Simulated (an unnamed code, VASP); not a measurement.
**Ga4Sb3As in VASP and in the unnamed code**

```xyz
8
Lattice="4.3222 0.0000 -0.0005 0.0000 4.3231 -0.0001 -0.0019 -0.0006 12.1674" Properties=species:S:1:pos:R:3 pbc="T T T"
Ga    2.1597   -0.0022    7.6573
Ga   -0.0015    2.1611   10.8010
Ga    2.1610   -0.0002    1.3661
Ga   -0.0001    2.1628    4.5100
Sb    2.1608    2.1613    2.9411
Sb   -0.0015    0.0011    6.0836
Sb    2.1594    2.1596    9.2259
As   -0.0001    0.0004   -0.0004
```

Change from the starting cell: cell x1, atoms moved at random (sigma 0.15 Å) and cell strained at random (1.5 %), then relaxed without symmetry.

Alike in both runs: functional PBE; k mesh 6 × 6 × 2; occupations gaussian, width 0.2 eV; no spin polarisation.

The unnamed code relaxed the structure, and its values are those at the end. VASP's run is a single point on that final structure, the one shown.

```csv
,VASP,unnamed code
version,VASP 6.6.1,unnamed code
potentials or method,"VASP PAW PBE potentials, release 64 (Ga_d, Sb, As)","scalar-relativistic, plane waves, PAW"
plane-wave cutoff (eV),520,420
valence electrons in the cell,72,112
```

```tsv
	VASP	unnamed code	unnamed code less VASP
gap on the k mesh at the Fermi level (eV)	none	none	-
pressure (GPa)	0.1	0.0	-0.09
rms of the force components (eV/Å)	0.006	0.005	-0.0006
```

A gap of «none» marks a metal or a gap that the smearing closes. The functional is the same, so the differences come from potentials, cutoffs and numerics. VASP's potentials hold 72 valence electrons a cell and the unnamed code's 112, so a difference there can come from the potentials and not from the codes.

Spin-orbit coupling is off throughout.

How long it took:

|  | VASP | unnamed code |
| --- | --- | --- |
| wall time | not given | 105 s |
| run on | 1 core | 4 threads |
| processor | Intel Xeon 6975P-C (Granite Rapids) | Arm Neoverse V2 |
| launch command | `mpirun -np 1 vasp_std > vasp.out` | `dft run input.yaml --threads 4 --pin off --max-ram 8192MiB --backend cpu --events-out ev --progress --plain --runs-dir out` |

Each run was timed once on a shared host, so it is rough. The unnamed code's time covers its whole relaxation, of 6 steps. The unnamed code was a development build.
